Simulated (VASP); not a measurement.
# Al3GaAs4 (P-4m2) in VASP: a series of runs

The runs below take Al3GaAs4 through relaxation of cell and atoms, single point, with PBE.

Everything below comes from runs of VASP 6.6.1. Logs are shortened: lines on timing, memory, paths and dates and some standing lists are left out, and cuts for length are marked.

## (1) The cell of the first run

Symmetry: P-4m2, No. 115, tetragonal system. Conventional cell: a = 3.846 Å, b = 3.846 Å, c = 10.878 Å, α = 90.00°, β = 90.00°, γ = 90.00°. Al (site symmetry 2mm) has 4 As at 2.36 Å within 3.1 Å. Within 3.1 Å of Al (site symmetry -4m2) lie 4 As at 2.36 Å. Within 3.1 Å of Ga (site symmetry -4m2) lie 4 As at 2.36 Å. Within 3.1 Å of As (site symmetry 2mm) lie 4 Al at 2.36 Å. As (site symmetry 2mm) has 2 Al at 2.36 Å and 2 Ga at 2.36 Å within 3.1 Å.

## (2) Relaxation of cell and atoms, PBE

INCAR

```
SYSTEM = Al3GaAs4
ALGO = Normal
EDIFF = 1E-6
EDIFFG = -0.04
ENCUT = 600
GGA = PE
IBRION = 2
ISIF = 3
ISMEAR = 0
LASPH = .True.
LCHARG = .False.
LREAL = .False.
LWAVE = .False.
NELM = 80
NSW = 90
PREC = Accurate
SIGMA = 0.1
```

KPOINTS

```
k-points
0
Gamma
  4 4 2
  0 0 0
```

POSCAR

```
Al3GaAs4
1.0
    3.8458615300      0.0000000000      0.0000000000
    0.0000000000      3.8458615300      0.0000000000
    0.0000000000      0.0000000000     10.8777390600
Al Ga As
3 1 4
Direct
    0.5000000000      0.5000000000      0.2500000000
    0.0000000000      0.0000000000      0.5000000000
    0.5000000000      0.5000000000      0.7500000000
    0.0000000000      0.0000000000      0.0000000000
    0.5000000000      0.0000000000      0.3750000000
    0.0000000000      0.5000000000      0.6250000000
    0.5000000000      0.0000000000      0.8750000000
    0.0000000000      0.5000000000      0.1250000000
```

Potentials or basis: VASP PAW PBE potentials, release 64 (Al, Ga_d, As).

The run is started by

```sh
$ cat potpaw_PBE.64/Al/POTCAR potpaw_PBE.64/Ga_d/POTCAR potpaw_PBE.64/As/POTCAR > POTCAR
$ mpirun -np 1 vasp_std > vasp.out
```

OUTCAR:

```text
SYSTEM = Al3GaAs4
   EDIFF = 1E-6
   EDIFFG = -0.04
   ENCUT = 600
   GGA = PE
   IBRION = 2
   ISIF = 3
   ISMEAR = 0
   LASPH = .True.
   LREAL = .False.
   NELM = 80
   NSW = 90
   PREC = Accurate

 ion  position               nearest neighbor table
   1  0.500  0.500  0.250-   5 2.36   8 2.36   5 2.36   8 2.36
   2  0.000  0.000  0.500-   5 2.36   6 2.36   6 2.36   5 2.36
   3  0.500  0.500  0.750-   6 2.36   7 2.36   7 2.36   6 2.36
   4  0.000  0.000  0.000-   7 2.36   8 2.36   8 2.36   7 2.36
   5  0.500  0.000  0.375-   1 2.36   2 2.36   1 2.36   2 2.36
   6  0.000  0.500  0.625-   2 2.36   3 2.36   2 2.36   3 2.36
   7  0.500  0.000  0.875-   3 2.36   4 2.36   3 2.36   4 2.36
   8  0.000  0.500  0.125-   1 2.36   4 2.36   4 2.36   1 2.36

  LATTYP: Found a simple tetragonal cell.
 ALAT       =     3.8458615300
 C/A-ratio  =     2.8284271223

  Lattice vectors:

 A1 = (   3.8458615300,   0.0000000000,   0.0000000000)
 A2 = (   0.0000000000,   3.8458615300,   0.0000000000)
 A3 = (   0.0000000000,   0.0000000000,  10.8777390600)

Analysis of symmetry for initial positions (statically):
=====================================================================
 Subroutine PRICEL returns:
 Original cell was already a primitive cell.

 Routine SETGRP: Setting up the symmetry group for a
 simple tetragonal supercell.

 Subroutine GETGRP returns: Found  8 space group operations
 (whereof  8 operations were pure point group operations)
 out of a pool of 16 trial point group operations.

The static configuration has the point symmetry D_2d.

Analysis of symmetry for dynamics (positions and initial velocities):
=====================================================================
 Subroutine PRICEL returns:
 Original cell was already a primitive cell.

 Routine SETGRP: Setting up the symmetry group for a
 simple tetragonal supercell.

 Subroutine GETGRP returns: Found  8 space group operations
 (whereof  8 operations were pure point group operations)
 out of a pool of 16 trial point group operations.

The dynamic configuration has the point symmetry D_2d.

 Subroutine INISYM returns: Found  8 space group operations
 (whereof  8 operations are pure point group operations),
 and found     1 'primitive' translations

----------------------------------------------------------------------------------------

                                     Primitive cell

  volume of cell :     160.8888

  direct lattice vectors                    reciprocal lattice vectors
     3.845861530  0.000000000  0.000000000     0.260019762  0.000000000  0.000000000
     0.000000000  3.845861530  0.000000000     0.000000000  0.260019762  0.000000000
     0.000000000  0.000000000 10.877739060     0.000000000  0.000000000  0.091930869

  length of vectors
     3.845861530  3.845861530 10.877739060     0.260019762  0.260019762  0.091930869

  position of ions in fractional coordinates (direct lattice)
     0.500000000  0.500000000  0.250000000
     0.000000000  0.000000000  0.500000000
     0.500000000  0.500000000  0.750000000
     0.000000000  0.000000000  0.000000000
     0.500000000  0.000000000  0.375000000
     0.000000000  0.500000000  0.625000000
     0.500000000  0.000000000  0.875000000
     0.000000000  0.500000000  0.125000000

  ion indices of the primitive-cell ions
   primitive index   ion index
                 1           1
                 2           2
                 3           3
                 4           4
                 5           5
                 6           6
                 7           7
                 8           8

----------------------------------------------------------------------------------------

 KPOINTS: k-points

Automatic generation of k-mesh.
 Grid dimensions read from file:
 generate k-points for:    4    4    2

 Generating k-lattice:

  Cartesian coordinates                     Fractional coordinates (reciprocal lattice)
     0.065004941  0.000000000  0.000000000     0.250000000  0.000000000  0.000000000
     0.000000000  0.065004941  0.000000000     0.000000000  0.250000000  0.000000000
     0.000000000  0.000000000  0.045965434     0.000000000  0.000000000  0.500000000

  Length of vectors
     0.065004941  0.065004941  0.045965434

  Shift w.r.t. Gamma in fractional coordinates (k-lattice)
     0.000000000  0.000000000  0.000000000

 Subroutine IBZKPT returns following result:
 ===========================================

 Found     12 irreducible k-points:

 Following reciprocal coordinates:
            Coordinates               Weight
  0.000000  0.000000  0.000000      1.000000
  0.250000  0.000000  0.000000      4.000000
  0.500000  0.000000  0.000000      2.000000
  0.250000  0.250000  0.000000      4.000000
  0.500000  0.250000  0.000000      4.000000
  0.500000  0.500000  0.000000      1.000000
  0.000000  0.000000  0.500000      1.000000
  0.250000  0.000000  0.500000      4.000000
  0.500000  0.000000  0.500000      2.000000
  0.250000  0.250000  0.500000      4.000000
  0.500000  0.250000  0.500000      4.000000
  0.500000  0.500000  0.500000      1.000000
   k-points           NKPTS =     12   k-points in BZ     NKDIM =     12   number of bands    NBANDS=     26
   number of dos      NEDOS =    301   number of ions     NIONS =      8
   total plane-waves  NPLWV =  92160
   dimension x,y,z NGX =    32 NGY =   32 NGZ =   90
   dimension x,y,z NGXF=    64 NGYF=   64 NGZF=  180
   ions per type =               3   1   4
   NGX,Y,Z   is equivalent  to a cutoff of  13.83, 13.83, 13.75 a.u.
   NGXF,Y,Z  is equivalent  to a cutoff of  27.67, 27.67, 27.51 a.u.
 SYSTEM =  Al3GaAs4
   PREC   = accura    normal or accurate (medium, high low for compatibility)
   ISTART =      0    job   : 0-new  1-cont  2-samecut
   ICHARG =      2    charge: 1-file 2-atom 10-const
   ISPIN  =      1    spin polarized calculation?
   LNONCOLLINEAR =      F non collinear calculations
   LSORBIT =      F    spin-orbit coupling
   LASPH  =      T    aspherical Exc in radial PAW
   ENCUT  =  600.0 eV  44.10 Ry    6.64 a.u.   7.68  7.68 21.73*2*pi/ulx,y,z
   NELM   =     80;   NELMIN=  2; NELMDL= -5     # of ELM steps
   EDIFF  = 0.1E-05   stopping-criterion for ELM
   LREAL  =      F    real-space projection
   EDIFFG = -.4E-01   stopping-criterion for IOM
   NSW    =     90    number of steps for IOM
   IBRION =      2    ionic relax: 0-MD 1-quasi-New 2-CG
   NFREE  =      1    steps in history (QN), initial steepest desc. (CG)
   ISIF   =      3    stress and relaxation
   ISYM   =      2    0-nonsym 1-usesym 2-fastsym
   POTIM  = 0.5000    time-step for ionic-motion
   TEBEG  =    0.0;   TEEND  =   0.0 temperature during run
   PSTRESS=    0.0 pullay stress
   NELECT =      42.0000    total number of electrons
   NUPDOWN=      -1.0000    fix difference up-down
   EMIN   =  10.00;   EMAX   =-10.00  energy-range for DOS
   EFERMI =   0.00;   METHOD = LEGACY
   ISMEAR =     0;   SIGMA  =   0.10  broadening in eV -4-tet -1-fermi 0-gaus
   EFERMI_NEDOS =   21; number of points for ismear=-14 and -15
   IALGO  =     38    algorithm
   IMIX   =      4    mixing-type and parameters
     AMIX     =   0.40;   BMIX     =  1.00
     AMIX_MAG =   1.60;   BMIX_MAG =  1.00
  volume/ion in A,a.u.               =      20.11       135.72
  Fermi-wavevector in a.u.,A,eV,Ry     =   1.046283  1.977189 14.894416  1.094709
  Thomas-Fermi vector in A             =   2.181115
   LORBIT       =      0    0 simple, 1 ext, 2 COOP (PROOUT), +10 PAW based schemes
   GGA     = PE    functional components
   LHFCALC =     F    Hartree Fock is set to
   AEXX    =    0.0000 exact exchange contribution
   IVDW    =     0    specifies the selected vdW correction
   LEPSILON=     F    determine dielectric tensor
   LRPA    =     F    only Hartree local field effects (RPA)
 conjugate gradient relaxation of ions
 non-spin polarized calculation
 Gauss-broadening in eV      SIGMA  =   0.10
  energy-cutoff  :      600.00
  volume of cell :      160.89
 maximum number of plane-waves:      5390
 NGX is ok and might be reduce to    32

--------------------------------------- Ionic step        1  -------------------------------------------

 number of electron      42.0000016 magnetization

 Free energy of the ion-electron system (eV)
  ---------------------------------------------------
  ext. energy  EPLUGINS =         0.00000000
  ---------------------------------------------------
  free energy    TOTEN  =       -35.10123971 eV

  energy without entropy =      -35.10123971  energy(sigma->0) =      -35.10123971

 E-fermi :   5.5202     XC(G=0):  -9.6617

 val. band max:        5.0259560598   @ k =   0.0000   0.0000   0.0000
 cond. band min:       6.1953639154   @ k =   0.5000   0.5000   0.0000
 fundamental gap:      1.1694078556
 Fermi energy:         5.5201968549

 k-point     1 :       0.0000    0.0000    0.0000
  band No.  band energies     occupation
      1      -9.7567      2.00000
      2      -9.6404      2.00000
      3      -9.6404      2.00000
      4      -9.5869      2.00000
      5      -9.5480      2.00000
      6      -7.8578      2.00000
[... 502 lines left out ...]
  energy  without entropy=      -36.2549591556  energy(sigma->0) =      -36.25495916

--------------------------------------- Ionic step        5  -------------------------------------------

 number of electron      42.0000017 magnetization

 Free energy of the ion-electron system (eV)
  ---------------------------------------------------
  ext. energy  EPLUGINS =         0.00000000
  ---------------------------------------------------
  free energy    TOTEN  =       -36.25623672 eV

  energy without entropy =      -36.25623672  energy(sigma->0) =      -36.25623672

 E-fermi :   4.0073     XC(G=0):  -9.0018

 val. band max:        3.5810104180   @ k =   0.0000   0.0000   0.0000
 cond. band min:       4.7908626887   @ k =   0.0000   0.0000   0.0000
 fundamental gap:      1.2098522707
 Fermi energy:         4.0073068469

 k-point     1 :       0.0000    0.0000    0.0000
  band No.  band energies     occupation
      1     -10.9452      2.00000
      2     -10.8854      2.00000
      3     -10.8854      2.00000
      4     -10.8513      2.00000
      5     -10.8260      2.00000
      6      -8.2931      2.00000
[... 372 lines left out ...]
  FREE ENERGIE OF THE ION-ELECTRON SYSTEM (eV)
  ---------------------------------------------------
  free  energy   TOTEN  =       -36.2562367213 eV

  energy  without entropy=      -36.2562367213  energy(sigma->0) =      -36.25623672

 reached required accuracy - stopping structural energy minimisation
```

Wall time 2.1 min (1 thread of AMD EPYC 9R45 (Zen 5), shared host); peak memory 0.3 GiB.

What came out:

| Item | Value |
| --- | --- |
| Free energy | -36.2562 eV |
| Relaxed volume | 23.63 Å³/atom |
| Relaxed cell | a = 4.078 Å, b = 4.078 Å, c = 11.364 Å, α = 90.00°, β = 90.00°, γ = 90.00° |
| Space group after relaxing (to 0.1 Å) | P-4m2 (No. 115) |
| Energy gained by relaxing | 144.4 meV/atom |
| Ionic steps | 5 |
| Pressure after relaxing | 0.0 GPa |
| Largest force after relaxing | 0.040 eV/Å |
| Band gap on the k mesh | 1.21 eV |

Forces on the atoms (eV/Å):
```
Al   0.000  0.000  0.040
Al   0.000  0.000  0.000
Al   0.000  0.000 -0.040
Ga   0.000  0.000  0.000
As   0.000  0.000  0.002
As   0.000  0.000 -0.002
As   0.000  0.000  0.015
As   0.000  0.000 -0.015
```

The path:
| step | energy change (eV) | largest force (eV/Å) | pressure (GPa) | volume (Å³) |
| --- | --- | --- | --- | --- |
| 1 | 0.0000 | 0.1206 | 15.09 | 160.89 |
| 2 | -0.7872 | 0.0705 | -5.31 | 209.13 |
| 3 | -1.1517 | 0.0701 | -0.01 | 189.08 |
| 4 | -1.1537 | 0.0372 | -0.01 | 189.06 |
| 5 | -1.1550 | 0.0398 | 0.00 | 189.02 |

Final structure:
```
Al Ga As
1.0
     4.07843    0.00000    0.00000
     0.00000    4.07843    0.00000
     0.00000    0.00000   11.36402
Al Ga As
3 1 4
Cartesian
  2.0392 2.0392 2.8399
  0.0000 0.0000 5.6820
  2.0392 2.0392 8.5241
  0.0000 0.0000 0.0000
  2.0392 0.0000 4.2605
  0.0000 2.0392 7.1035
  2.0392 0.0000 9.9316
  0.0000 2.0392 1.4325
```

Caveat: the volume moved by over 15 % at a fixed basis, so the end points are rough.

## (3) Single point, PBE

This run uses another cell than the first one, of 23.55 Å³/atom.

INCAR

```
  ALGO = Normal
  EDIFF = 1E-7
  ENCUT = 520
  GGA = PE
  ISIF = 2
  ISMEAR = 0
  LASPH = True
  LCHARG = False
  LREAL = False
  LWAVE = False
  NBANDS = 31
  NELM = 60
  PREC = Accurate
  SIGMA = 0.02
```

KPOINTS

```
k-points
0
Gamma
  8 8 4
```

POSCAR

```
Al3GaAs4
1.0
    4.0554812640      0.0000000000      0.0000000000
    0.0000000000      4.0554812640      0.0000000000
    0.0000000000      0.0000000000     11.4558317532
Al Ga As
3 1 4
Direct
    0.5000000000      0.5000000000      0.2502373507
    0.0000000000      0.0000000000      0.5000000000
    0.5000000000      0.5000000000      0.7497626493
    0.0000000000      0.0000000000      0.0000000000
    0.5000000000      0.0000000000      0.3751053182
    0.0000000000      0.5000000000      0.6248946818
    0.5000000000      0.0000000000      0.8741314296
    0.0000000000      0.5000000000      0.1258685704
```

Potentials or basis: VASP PAW PBE potentials, release 64 (Al, Ga_d, As).

The run is started by

```sh
$ cat potpaw_PBE.64/Al/POTCAR potpaw_PBE.64/Ga_d/POTCAR potpaw_PBE.64/As/POTCAR > POTCAR
$ mpirun -np 1 vasp_std > vasp.out
```

OUTCAR:

```text
EDIFF = 1E-7
   ENCUT = 520
   GGA = PE
   ISIF = 2
   ISMEAR = 0
   LASPH = True
   LREAL = False
   NELM = 60
   PREC = Accurate

 ion  position               nearest neighbor table
   1  0.500  0.500  0.250-   8 2.48   8 2.48   5 2.48   5 2.48
   2  0.000  0.000  0.500-   5 2.48   6 2.48   6 2.48   5 2.48
   3  0.500  0.500  0.750-   7 2.48   7 2.48   6 2.48   6 2.48
   4  0.000  0.000  0.000-   7 2.49   8 2.49   8 2.49   7 2.49
   5  0.500  0.000  0.375-   1 2.48   1 2.48   2 2.48   2 2.48
   6  0.000  0.500  0.625-   3 2.48   3 2.48   2 2.48   2 2.48
   7  0.500  0.000  0.874-   3 2.48   3 2.48   4 2.49   4 2.49
   8  0.000  0.500  0.126-   1 2.48   1 2.48   4 2.49   4 2.49

  LATTYP: Found a simple tetragonal cell.
 ALAT       =     4.0554812640
 C/A-ratio  =     2.8247773834

  Lattice vectors:

 A1 = (   4.0554812640,   0.0000000000,   0.0000000000)
 A2 = (   0.0000000000,   4.0554812640,   0.0000000000)
 A3 = (   0.0000000000,   0.0000000000,  11.4558317532)

Analysis of symmetry for initial positions (statically):
[... 183 lines left out ...]
  energy without entropy =      -36.42590544  energy(sigma->0) =      -36.42590544

 E-fermi :   3.6865     XC(G=0):  -9.0218

 val. band max:        3.5676859411   @ k =   0.0000   0.0000   0.0000
 cond. band min:       4.8389964895   @ k =   0.0000   0.0000   0.0000
 fundamental gap:      1.2713105484
 Fermi energy:         3.6864774226

 k-point     1 :       0.0000    0.0000    0.0000
  band No.  band energies     occupation
      1     -10.9221      2.00000
      2     -10.8546      2.00000
      3     -10.8546      2.00000
      4     -10.8171      2.00000
      5     -10.8012      2.00000
      6      -8.2980      2.00000
[... 805 lines left out ...]
     30       8.7805      0.00000
     31       8.8648      0.00000

 [... further k-points ...]
[... 5 lines left out ...]
  --------------------------------------------------------------------------------------
  -------------------------------------------------------------------------------------
  Total        0.1807139      0.1807139      0.1907333      0.0000000      0.0000000      0.0000000
  in kB        1.5367058      1.5367058      1.6219063      0.0000000      0.0000000      0.0000000
  external PRESSURE =       1.5651060 kB  Pullay stress =       0.0000000 kB

 VOLUME and BASIS-vectors are now :
 -----------------------------------------------------------------------------
  energy-cutoff  :      520.00
  volume of cell :      188.41
      direct lattice vectors                 reciprocal lattice vectors
     4.055481264  0.000000000  0.000000000     0.246579859  0.000000000  0.000000000
     0.000000000  4.055481264  0.000000000     0.000000000  0.246579859  0.000000000
     0.000000000  0.000000000 11.455831753     0.000000000  0.000000000  0.087291785

 POSITION                                       TOTAL-FORCE (eV/Angst)
 -----------------------------------------------------------------------------------
      2.02774      2.02774      2.86668         0.000000      0.000000      0.000462
      0.00000      0.00000      5.72792         0.000000     -0.000000      0.000000
      2.02774      2.02774      8.58915         0.000000      0.000000     -0.000462
      0.00000      0.00000      0.00000         0.000000     -0.000000      0.000000
      2.02774      0.00000      4.29714         0.000000     -0.000000     -0.000145
      0.00000      2.02774      7.15869         0.000000      0.000000      0.000145
      2.02774      0.00000     10.01390         0.000000     -0.000000     -0.004446
      0.00000      2.02774      1.44193         0.000000      0.000000      0.004446
 -----------------------------------------------------------------------------------
    total drift:                               -0.000000     -0.000000     -0.000000

  FREE ENERGIE OF THE ION-ELECTRON SYSTEM (eV)
  ---------------------------------------------------
  free  energy   TOTEN  =       -36.4259054444 eV

  energy  without entropy=      -36.4259054444  energy(sigma->0) =      -36.42590544
```

It took 2.4 min on 1 thread of AMD EPYC 9R45 (Zen 5), shared host; peak memory 0.38 GiB.

Results:

```
Free energy            : -36.4259 eV
Pressure               : 0.2 GPa
Largest force          : 0.004 eV/Å
Band gap on the k mesh : 1.27 eV
```

Forces in eV/Å, atoms in the order of the input:
```
Al   0.000  0.000  0.000
Al   0.000  0.000  0.000
Al   0.000  0.000  0.000
Ga   0.000  0.000  0.000
As   0.000  0.000  0.000
As   0.000  0.000  0.000
As   0.000  0.000 -0.004
As   0.000  0.000  0.004
```
